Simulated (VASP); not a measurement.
# Pb3Cl2 (P-62m) in VASP: a series of runs, part 2 of 2

VASP 6.6.1. Earlier steps stand in the parts before.

## 4. Single point, PBE

This run uses another cell than the first one, of 54.96 Å³/atom.

INCAR reads:

```
PREC     = Accurate       # precision mode
ENCUT    = 520            # plane-wave cutoff, eV
EDIFF    = 1E-6           # SCF threshold, eV
ISMEAR   = 0              # smearing method
SIGMA    = 0.1            # smearing width, eV
LREAL    = F              # projectors in reciprocal space
LASPH    = T              # aspherical terms in the spheres
NELM     = 80             # most SCF steps
ALGO     = Normal         # electronic algorithm
ISIF     = 2              # what is computed and relaxed
LWAVE    = F              # write WAVECAR
LCHARG   = F              # write CHGCAR
GGA      = PE             # functional
NBANDS   = 36             # bands
```

KPOINTS reads:

```
regular mesh
0
Gamma
  6 6 6
```

POSCAR reads:

```
Pb3Cl2
1.0
    6.0045291397      0.0000000000      0.0000000000
   -3.0022645698      5.2000747727      0.0000000000
    0.0000000000      0.0000000000      8.8007919477
Pb Cl
3 2
Direct
    0.6835417524      0.6835417524      0.5000000000
    0.3164582476      0.0000000000      0.5000000000
    0.0000000000      0.3164582476      0.5000000000
    0.0000000000      0.0000000000      0.2338018575
    0.0000000000      0.0000000000      0.7661981425
```

Potentials or basis: VASP PAW PBE potentials, release 64 (Pb_d, Cl).

Run with:

```bash
$ cat potpaw_PBE.64/Pb_d/POTCAR potpaw_PBE.64/Cl/POTCAR > POTCAR
$ mpirun -np 1 vasp_std > vasp.out
```

OUTCAR:

```text
PREC = Accurate
   ENCUT = 520
   EDIFF = 1E-6
   ISMEAR = 0
   LREAL = F
   LASPH = T
   NELM = 80
   ISIF = 2
   GGA = PE

 ion  position               nearest neighbor table
   1  0.684  0.684  0.500-   4 3.02   5 3.02   3 3.29   2 3.29   2 3.56   3 3.56   2 3.56   3 3.56

   2  0.316  0.000  0.500-   4 3.02   5 3.02   3 3.29   1 3.29   3 3.56   1 3.56   1 3.56   3 3.56

   3  0.000  0.316  0.500-   4 3.02   5 3.02   1 3.29   2 3.29   2 3.56   1 3.56   1 3.56   2 3.56

   4  0.000  0.000  0.234-   3 3.02   1 3.02   2 3.02
   5  0.000  0.000  0.766-   3 3.02   1 3.02   2 3.02

  LATTYP: Found a hexagonal cell.
 ALAT       =     6.0045291397
 C/A-ratio  =     1.4656922704

  Lattice vectors:

 A1 = (   6.0045291397,   0.0000000000,   0.0000000000)
 A2 = (  -3.0022645698,   5.2000747727,   0.0000000000)
 A3 = (   0.0000000000,   0.0000000000,   8.8007919477)

Analysis of symmetry for initial positions (statically):
=====================================================================
 Subroutine PRICEL returns:
 Original cell was already a primitive cell.

[... 170 lines left out ...]
  ext. energy  EPLUGINS =         0.00000000
  ---------------------------------------------------
  free energy    TOTEN  =       -15.85502129 eV

  energy without entropy =      -15.84756059  energy(sigma->0) =      -15.85129094

 E-fermi :   0.6464     XC(G=0):  -6.0647

 val. band max:        0.6326443534   @ k =   0.0000   0.0000   0.0000
 cond. band min:       0.6587490557   @ k =   0.1667   0.0000   0.5000
 fundamental gap:      0.0261047024
 Fermi energy:         0.6464210151

 k-point     1 :       0.0000    0.0000    0.0000
  band No.  band energies     occupation
      1     -16.7535      2.00000
      2     -16.7104      2.00000
      3     -16.6033      2.00000
      4     -16.6033      2.00000
      5     -16.5889      2.00000
      6     -16.5889      2.00000
[... 925 lines left out ...]
     35       5.6600      0.00000
     36       5.7567      0.00000

 [... further k-points ...]
[... 5 lines left out ...]
  --------------------------------------------------------------------------------------
  -------------------------------------------------------------------------------------
  Total       -0.0647515     -0.0647515     -0.0760779     -0.0000000     -0.0000000      0.0000000
  in kB       -0.3775287     -0.3775287     -0.4435665     -0.0000000     -0.0000000      0.0000000
  external PRESSURE =      -0.3995413 kB  Pullay stress =       0.0000000 kB

 VOLUME and BASIS-vectors are now :
 -----------------------------------------------------------------------------
  energy-cutoff  :      520.00
  volume of cell :      274.80
      direct lattice vectors                 reciprocal lattice vectors
     6.004529140  0.000000000  0.000000000     0.166540952  0.096152464  0.000000000
    -3.002264570  5.200074773  0.000000000     0.000000000  0.192304927  0.000000000
     0.000000000  0.000000000  8.800791948     0.000000000  0.000000000  0.113626138

 POSITION                                       TOTAL-FORCE (eV/Angst)
 -----------------------------------------------------------------------------------
      2.05217      3.55447      4.40040         0.001118      0.001937     -0.000000
      1.90018      0.00000      4.40040        -0.002236     -0.000000      0.000000
     -0.95009      1.64561      4.40040         0.001118     -0.001937      0.000000
      0.00000      0.00000      2.05764         0.000000     -0.000000      0.001871
      0.00000      0.00000      6.74315         0.000000     -0.000000     -0.001871
 -----------------------------------------------------------------------------------
    total drift:                                0.000000      0.000000      0.000000

  FREE ENERGIE OF THE ION-ELECTRON SYSTEM (eV)
  ---------------------------------------------------
  free  energy   TOTEN  =       -15.8550212875 eV

  energy  without entropy=      -15.8475605905  energy(sigma->0) =      -15.85129094
```

OSZICAR:

```text
N       E                     dE             d eps       ncg     rms          rms(c)
DAV:   1     0.607793482457E+03    0.60779E+03   -0.24965E+04  2016   0.143E+03
DAV:   2     0.674095074635E+02   -0.54038E+03   -0.52738E+03  2124   0.388E+02
DAV:   3    -0.127248867058E+02   -0.80134E+02   -0.78966E+02  2684   0.175E+02
DAV:   4    -0.166990118513E+02   -0.39741E+01   -0.39609E+01  2272   0.473E+01
DAV:   5    -0.168572687821E+02   -0.15826E+00   -0.15820E+00  2684   0.915E+00    0.514E+00
DAV:   6    -0.158876473457E+02    0.96962E+00   -0.15764E+00  3316   0.114E+01    0.333E+00
DAV:   7    -0.158539653921E+02    0.33682E-01   -0.64811E-01  2532   0.371E+00    0.159E+00
DAV:   8    -0.158576002956E+02   -0.36349E-02   -0.99330E-02  2656   0.202E+00    0.453E-01
DAV:   9    -0.158534377180E+02    0.41626E-02   -0.33603E-02  2744   0.118E+00    0.281E-01
DAV:  10    -0.158543016667E+02   -0.86395E-03   -0.54612E-03  2356   0.466E-01    0.144E-01
DAV:  11    -0.158551179908E+02   -0.81632E-03   -0.29451E-03  2536   0.343E-01    0.525E-02
DAV:  12    -0.158550107354E+02    0.10726E-03   -0.71767E-04  2724   0.173E-01    0.247E-02
DAV:  13    -0.158550204794E+02   -0.97440E-05   -0.52807E-05  2456   0.373E-02    0.101E-02
DAV:  14    -0.158550212875E+02   -0.80814E-06   -0.60466E-06  1976   0.157E-02
   1 F= -.15855021E+02 E0= -.15851291E+02  d E =-.746070E-02
```

Wall time 7.7 min (1 thread of Oxide Virtual Turin-like, shared host); peak memory 0.48 GiB.

Results:

| Quantity | Value |
| --- | --- |
| Free energy | -15.8550 eV |
| Pressure | 0.0 GPa |
| Band gap on the k mesh | zero (bands 28 and 29 overlap by 1.59 eV) |

Forces on the atoms (eV/Å):
```
Pb   0.001  0.002  0.000
Pb  -0.002  0.000  0.000
Pb   0.001 -0.002  0.000
Cl   0.000  0.000  0.002
Cl   0.000  0.000 -0.002
```

Caveat: spin-orbit coupling is left out, which moves the levels of the heavy elements; this functional lacks dispersion, which binds layers or chains, so the pressure and a relaxed spacing across them are unreliable.

## 5. Relaxation of cell and atoms, PBE

INCAR reads:

```
ALGO = Normal
EDIFF = 1E-6
EDIFFG = -0.01
ENCUT = 600
GGA = PE
IBRION = 2
ISIF = 3
ISMEAR = 0
LASPH = True
LCHARG = False
LREAL = False
LWAVE = False
NELM = 80
NSW = 100
PREC = Accurate
SIGMA = 0.1
```

KPOINTS reads:

```
k-points
0
Gamma
  6 6 6
```

POSCAR reads:

```
Pb3Cl2
1.0
    6.0920834066      0.0000000000      0.0000000000
   -3.0460417033      5.2758989921      0.0000000000
    0.0000000000      0.0000000000      8.3213318444
Pb Cl
3 2
Direct
    0.6695347281      0.6695347281      0.5000000000
    0.3304652719      0.0000000000      0.5000000000
    0.0000000000      0.3304652719      0.5000000000
    0.0000000000      0.0000000000      0.2352911293
    0.0000000000      0.0000000000      0.7647088707
```

Run with:

```bash
$ cat potpaw_PBE.64/Pb_d/POTCAR potpaw_PBE.64/Cl/POTCAR > POTCAR
$ mpirun -np 1 vasp_std > vasp.out
```

Wall time 50 min (1 thread of Oxide Virtual Turin-like, shared host); peak memory 0.59 GiB.

It converged, with:

```
Free energy                           : -15.8546 eV
Relaxed volume                        : 54.21 Å³/atom
Relaxed cell                          : a = 6.003 Å, b = 6.003 Å, c = 8.684 Å, α = 90.00°, β = 90.00°, γ = 120.00°
Space group after relaxing (to 0.1 Å) : P-62m (No. 189)
Energy gained by relaxing             : 13.6 meV/atom
Ionic steps                           : 10
Pressure after relaxing               : 0.0 GPa
Band gap on the k mesh                : zero (bands 28 and 29 overlap by 1.59 eV)
```

Step by step:
```csv
step,energy change (eV),largest force (eV/Å),pressure (GPa),volume (Å³)
1,0.0000,0.1711,-0.13,267.46
2,-0.0211,0.1622,0.00,265.82
3,-0.0421,0.1604,0.24,262.85
4,-0.0435,0.1524,0.35,261.53
5,-0.0559,0.1701,0.06,266.52
6,-0.0567,0.1706,-0.03,268.04
7,-0.0665,0.0611,0.01,269.68
8,-0.0681,0.0060,0.03,270.69
9,-0.0681,0.0109,-0.04,271.53
10,-0.0681,0.0010,0.00,271.04
```

Final structure:
```
CELL_PARAMETERS angstrom
6.00337 0.00000 0.00000
-3.00168 5.19907 0.00000
0.00000 0.00000 8.68375
ATOMIC_POSITIONS crystal
Pb 0.68364 0.68364 0.50000
Pb 0.31636 0.00000 0.50000
Pb 0.00000 0.31636 0.50000
Cl 0.00000 0.00000 0.23024
Cl 0.00000 0.00000 0.76976
```

Levels at points of the mesh, in eV from the Fermi level:
| k point | band 26 | band 27 | band 28 | band 29 | band 30 | band 31 |
| --- | --- | --- | --- | --- | --- | --- |
| (0.00, 0.00, 0.00) | -3.09 | -0.76 | -0.76 | -0.68 | -0.03 | 0.00 |
| (0.50, 0.00, 0.00) | -2.90 | -1.65 | 0.90 | 1.11 | 1.22 | 1.30 |
| (0.00, 0.00, 0.50) | -3.05 | -0.74 | -0.74 | -0.68 | -0.18 | 0.20 |
| (0.50, 0.00, 0.50) | -2.79 | -1.47 | 0.91 | 1.09 | 1.18 | 1.30 |

Caveat: spin-orbit coupling is left out, which moves the levels of the heavy elements; this functional lacks dispersion, which binds layers or chains, so the pressure and a relaxed spacing across them are unreliable.

## 6. Overview

| task | cell | k mesh | cutoff (eV) | gap on the mesh (eV) | pressure (GPa) | relaxed volume (Å³/atom) |
| --- | --- | --- | --- | --- | --- | --- |
| single point | a = 6.092, b = 6.092, c = 8.321 Å, angles 90.0, 90.0, 120.0°, 5 atoms, atomic positions A | 3 × 3 × 4 | 520 | none | 0.0 | - |
| relaxation of cell and atoms | relaxed from a = 6.681, b = 6.681, c = 4.799 Å, angles 90.0, 90.0, 120.0°, 5 atoms, atomic positions B | 3 × 3 × 4 | 600 | none | 0.1 | 49.98 |
| single point | a = 6.005, b = 6.005, c = 8.801 Å, angles 90.0, 90.0, 120.0°, 5 atoms, atomic positions C | 6 × 6 × 6 | 520 | none | 0.0 | - |
| relaxation of cell and atoms | relaxed from a = 6.092, b = 6.092, c = 8.321 Å, angles 90.0, 90.0, 120.0°, 5 atoms, atomic positions A | 6 × 6 × 6 | 600 | none | 0.0 | 54.21 |

Alike in all rows: level PBE; potentials or basis VASP PAW PBE potentials, release 64 (Pb_d, Cl); no spin polarisation; smearing gaussian 0.1 eV.

Caveats: some runs use coarse meshes; spin-orbit coupling is left out, which moves the levels of the heavy elements; this functional lacks dispersion, which binds layers or chains, so the pressure and a relaxed spacing across them are unreliable; the volume moved by over 15 % at a fixed basis, so the end points are rough (at least some runs).

Total energies depend on the potentials used, so only differences within one code and one set of settings carry meaning.

The gap in the log of VASP goes by the Fermi energy; the results here count the filled bands.